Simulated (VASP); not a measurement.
BaTe:

```xyz
2
Lattice="0.0000 3.4326 3.4326 3.4326 0.0000 3.4326 3.4326 3.4326 0.0000" Properties=species:S:1:pos:R:3 pbc="T T T"
Ba    0.0000    0.0000    0.0000
Te    3.4326    3.4326    3.4326
```

| Item | Value |
| --- | --- |
| Program | VASP 6.6.1 |
| Task | relaxation of cell and atoms |
| Functional | revPBE |
| Potentials or basis | VASP PAW PBE potentials, release 64 (Ba_sv, Te) |
| Cutoff | 650 eV |
| k mesh | 7 × 7 × 7 |
| Occupations | gaussian, width 0.03 eV |
| Spin | no spin polarisation |

At the start: pressure 4.4 GPa; volume 40.44 Å³/atom.

Where does the relaxation end?

Over 7 steps the energy falls by 67.4 meV/atom and the volume is 45.97 Å³/atom (+13.7 %); space group Fm-3m (No. 225, to 0.1 Å) before and after.

Step by step:
| step | energy change (eV) | largest force (eV/Å) | pressure (GPa) | volume (Å³) |
| --- | --- | --- | --- | --- |
| 1 | 0.0000 | 0.0000 | 4.37 | 80.89 |
| 2 | -0.1290 | 0.0000 | -0.66 | 94.50 |
| 3 | -0.1344 | 0.0000 | 0.02 | 91.87 |
| 4 | -0.1344 | 0.0000 | -0.04 | 92.10 |
| 5 | -0.1344 | 0.0000 | 0.00 | 91.95 |
| 6 | -0.1349 | 0.0000 | 0.00 | 91.95 |
| 7 | -0.1349 | 0.0000 | 0.00 | 91.95 |

Final structure:
```
CELL_PARAMETERS angstrom
0.00000 3.58235 3.58235
3.58235 0.00000 3.58235
3.58235 3.58235 0.00000
ATOMIC_POSITIONS crystal
Ba 0.00000 0.00000 0.00000
Te 0.50000 0.50000 0.50000
```

Where two steps share one volume, the run began anew on that cell with a basis built for it.

Caveat: the PAW data sets were made with another functional, which shifts forces and pressure a little.

Time and hardware: the revPBE cell relaxation behind this (2 atoms in its input) took 2.3 min of wall time on one MPI rank of AMD EPYC 9R45 (Zen 5). The command was `mpirun -np 1 vasp_std > vasp.out`. The host was shared with other jobs.
